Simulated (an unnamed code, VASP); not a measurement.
**Two plane-wave programs on BaTa3O2**

```
Ba Ta O
1.0
     4.60120    0.00000    0.00000
     0.00000    4.60120    0.00000
     0.00000    0.00000    5.17080
Ba Ta O
1 3 2
Cartesian
  0.0000 0.0000 0.0000
  2.3006 2.3006 0.0000
  0.0000 2.3006 2.7118
  2.3006 0.0000 2.4590
  0.0000 2.3006 4.6636
  2.3006 0.0000 0.5072
```

Change from the starting cell: species swapped into the Hf2CuSb3 type (P-4m2, No. 115).

Alike in both runs: functional PBE; k mesh 8 × 8 × 8; occupations gaussian, width 0.1 eV; no spin polarisation.

The unnamed code relaxed the structure, and its values are those at the end. VASP's run is a single point on that final structure, the one shown.

|  | VASP | unnamed code |
| --- | --- | --- |
| version | VASP 6.6.1 | unnamed code |
| potentials or method | VASP PAW PBE potentials, release 64 (Ba_sv, Ta_pv, O) | scalar-relativistic, plane waves, PAW |
| plane-wave cutoff (eV) | 520 | 420 |
| valence electrons in the cell | 55 | 61 |

The unnamed code gave:

| Property | Result |
| --- | --- |
| gap on the k mesh at the Fermi level (eV) | none |
| pressure (GPa) | 0.0 |
| rms of the force components (eV/Å) | 0.002 |

Question: Estimate VASP's values.

Answer: gap on the k mesh at the Fermi level (eV): none; pressure (GPa): 2.2; rms of the force components (eV/Å): 0.033.

A gap of «none» marks a metal or a gap that the smearing closes. The functional is the same, so the differences come from potentials, cutoffs and numerics. VASP's potentials hold 55 valence electrons a cell and the unnamed code's 61, so a difference there can come from the potentials and not from the codes.

Neither program's run includes spin-orbit coupling.

Time and hardware:

|  | unnamed code | VASP |
| --- | --- | --- |
| wall time | 9.7 min | not given |
| run on | 1 thread | 1 core |
| processor | Intel Xeon at 2.5 GHz (Skylake/Cascade Lake) | Intel Xeon Platinum 8488C (Sapphire Rapids) |
| launch command | `dft run input.yaml --threads 1 --pin off --max-ram 2560MiB --backend cpu --events-out ev --progress --plain --runs-dir out` | `mpirun -np 1 vasp_std > vasp.out` |

Each time is that of a single run on a shared host, so it is rough. The unnamed code's time covers its whole relaxation, of 8 steps. The unnamed code was a development build. These times show the scale of the cost.
